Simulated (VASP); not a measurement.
**Pt3Pb: electric field gradients with LDA**

The system is Pt3Pb.

```xyz
4
Lattice="4.0444 0.0000 0.0000 0.0000 4.0444 0.0000 0.0000 0.0000 4.0444" Properties=species:S:1:pos:R:3 pbc="T T T"
Pt    0.0000    2.0222    2.0222
Pt    2.0222    0.0000    2.0222
Pt    2.0222    2.0222    0.0000
Pb    0.0000    0.0000    0.0000
```

* Program: VASP 6.6.1
* Task: electric field gradients
* Functional: LDA
* Potentials or basis: VASP PAW LDA potentials, release 64 (Pt, Pb_d)
* Cutoff: 400 eV
* k mesh: 9 × 9 × 9
* Occupations: fermi-dirac, width 0.03 eV
* Spin: no spin polarisation
* Dipole correction: no
* Further INCAR settings: ALGO = Normal; EDIFF = 1e-08; NBANDS = 30

| Item | Value |
| --- | --- |
| Pressure | -0.1 GPa |
| Band gap on the k mesh | zero (bands 22 and 23 overlap by 0.38 eV) |
| Largest electric field gradient by atom | Pt -149.8; Pb -0.0 V/Å² |

Levels at points of the mesh, in eV from the Fermi level:
```
           k point  band 20  band 21  band 22  band 23  band 24  band 25
(0.00, 0.00, 0.00)    -1.07    -0.43     0.08     0.08     0.08     1.61
```

Electric field gradients, principal values (V/Å²):
```
atom   least  middle  greatest (by size)
1 Pt  74.921  74.921            -149.841
2 Pt  74.921  74.921            -149.841
3 Pt  74.921  74.921            -149.841
4 Pb   0.000   0.000               0.000
```

It took 58 s on 1 thread of Intel Xeon 8481C, with other jobs on the host, peak memory 0.16 GiB.

Caveat: without QUAD_EFG the Cq values of the log hold for a quadrupole moment of 1 mb, not for the nuclei; spin-orbit coupling is left out, which moves the levels of the heavy elements.
